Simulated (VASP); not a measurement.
LaOsN3:

```
La N Os
1.0
     3.95056    0.00000    0.00000
     0.00000    3.95056    0.00000
     0.00000    0.00000    3.95056
La N Os
1 3 1
Cartesian
  1.9753 1.9753 1.9753
  1.9753 0.0000 0.0000
  0.0000 1.9753 0.0000
  0.0000 0.0000 1.9753
  0.0000 0.0000 0.0000
```

Base run:

```yaml
Program: VASP 6.6.1
Functional: LDA
Potentials_or_basis: VASP PAW LDA potentials, release 64 (La, N, Os)
Cutoff: 600 eV
k_mesh: 5 × 5 × 5
Occupations: gaussian, width 0.05 eV
Spin: collinear spin
Starting_moments: "[0.0, -0.01, -0.01, -0.01, -0.03] μB"
Hubbard_terms: Os d U = 3.0 eV
```

Its results: pressure -14.5 GPa; net moment 0.00 μB per cell.

Task: The run is repeated on the same cell with these changes: moments at the start from [0.0, -0.01, -0.01, -0.01, -0.03] to [0.0, 0.01, 0.01, 0.01, 0.03]. What comes out?

Result: Pressure -14.5 GPa; net moment 0.13 μB per cell; site moments La +0.00; N +0.01; Os +0.07 μB.

Caveats: the cell stands under tension.

Of two timed runs behind this (LDA+U single point; inputs of 5 atoms), the shorter took 36 s of wall time and the longer 41 s, on one MPI rank of Intel Xeon 8481C. Launch command: `mpirun -np 1 vasp_std > vasp.out`. The hosts were shared with other jobs.
